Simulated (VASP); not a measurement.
A run of VASP 6.6.1 is set up as follows.

Contents of POSCAR:

```
K2SnSe2O8
1.0
    2.6159123059      4.5308930220     -0.0000009709
   -2.6159123059      4.5308930220     -0.0000009709
    0.0000000000     -3.0205939367      6.5861874644
K Sn Se O
2 1 2 8
Direct
    0.7999603138      0.7999603138      0.3998809413
    0.2000396862      0.2000396862      0.6001190587
    0.0000000000      0.0000000000      0.0000000000
    0.4037310042      0.4037310042      0.2111930125
    0.5962689958      0.5962689958      0.7888069875
    0.3214483396      0.3214483396      0.9643450187
    0.6785516604      0.6785516604      0.0356549813
    0.7683338405      0.2634118105      0.2951574614
    0.2634118105      0.7683338405      0.2951574614
    0.2634118105      0.2634118105      0.2951574614
    0.7365881895      0.7365881895      0.7048425386
    0.7365881895      0.2316661595      0.7048425386
    0.2316661595      0.7365881895      0.7048425386
```

INCAR.step1

```
  PREC = Accurate
  ENCUT = 520
  ISMEAR = -1
  SIGMA = 0.1
  LREAL = False
  LASPH = True
  NELM = 60
  NBANDS = 58
  GGA = PE
  ALGO = Normal
  EDIFF = 1E-4
  LWAVE = True
  LCHARG = False
```

File INCAR.step2:

```
  PREC = Accurate
  ENCUT = 520
  EDIFF = 1E-7
  ISMEAR = -1
  SIGMA = 0.1
  LREAL = False
  LASPH = True
  NELM = 60
  ALGO = Normal
  ISIF = 2
  LWAVE = False
  LCHARG = True
  METAGGA = R2SCAN
  LMIXTAU = True
  LELF = True
  LVHAR = True
  NBANDS = 58
  ISTART = 1
```

File KPOINTS:

```
regular mesh
0
Gamma
  5 5 5
```

Potentials or basis: VASP PAW PBE potentials, release 64 (K_sv, Sn_d, Se, O).

Launch:

```sh
$ cat potpaw_PBE.64/K_sv/POTCAR potpaw_PBE.64/Sn_d/POTCAR potpaw_PBE.64/Se/POTCAR potpaw_PBE.64/O/POTCAR > POTCAR
$ cp INCAR.step1 INCAR
$ mpirun -np 1 vasp_std > vasp.out
$ cp INCAR.step2 INCAR
$ mpirun -np 1 vasp_std > vasp.out
```

Task: Predict the largest force.

Result: 0.351 eV/Å.

Task: Predict the band gap on the k mesh.

Result: 3.61 eV (least direct gap 4.01 eV).

Forces in eV/Å, atoms in the order of the input:
```
K    0.000  0.000  0.018
K    0.000  0.000 -0.018
Sn   0.000  0.000  0.000
Se   0.000  0.000  0.012
Se   0.000  0.000 -0.012
O    0.000  0.000 -0.351
O    0.000  0.000  0.351
O    0.279  0.161  0.113
O   -0.279  0.161  0.113
O    0.000 -0.322  0.113
O    0.000  0.322 -0.113
O    0.279 -0.161 -0.113
O   -0.279 -0.161 -0.113
```

Caveat: the PAW data sets were made with another functional, which shifts forces and pressure a little; spin-orbit coupling is left out, which moves the levels of the heavy elements. A k mesh can miss the band edges.

Timing: the r2SCAN single point behind this (13 atoms in its input) took 16 min of wall time on one MPI rank of Intel Xeon (Emerald Rapids). The host was shared with other jobs, which can slow a run.
